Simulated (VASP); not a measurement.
## BAs: single point with LDA

The system is BAs.

```
B As
1.0
     0.00000    2.36619    2.36619
     2.36619    0.00000    2.36619
     2.36619    2.36619    0.00000
B As
1 1
Cartesian
  0.0000 0.0000 0.0000
  1.1831 1.1831 1.1831
```

| Property | Result |
| --- | --- |
| Program | VASP 6.6.1 |
| Task | single point |
| Functional | LDA |
| Potentials or basis | VASP PAW LDA potentials, release 64 (B, As) |
| Cutoff | 500 eV |
| k mesh | 10 × 10 × 10 |
| Occupations | gaussian, width 0.02 eV |
| Spin | no spin polarisation |

```yaml
Pressure: 0.9 GPa
Band_gap_on_the_k_mesh: 1.10 eV (least direct gap 3.29 eV)
```

Levels at points of the mesh, in eV from the valence-band top:
| k point | band 1 | band 2 | band 3 | band 4 | band 5 | band 6 | band 7 | band 8 |
| --- | --- | --- | --- | --- | --- | --- | --- | --- |
| (0.00, 0.00, 0.00) | -15.63 | 0.00 | 0.00 | 0.00 | 3.29 | 3.29 | 3.29 | 5.05 |
| (0.50, 0.00, 0.00) | -12.67 | -8.96 | -1.87 | -1.87 | 2.86 | 4.78 | 4.78 | 8.75 |
| (0.50, 0.50, 0.00) | -11.35 | -8.59 | -4.19 | -4.19 | 1.32 | 1.38 | 11.50 | 11.50 |

Run time: 6.1 s on 1 thread of Intel Xeon 8481C, on a shared host, peak memory 0.13 GiB.

A k mesh can miss the band edges. Expect the measured gap to be larger: semilocal functionals such as LDA lack the derivative discontinuity.
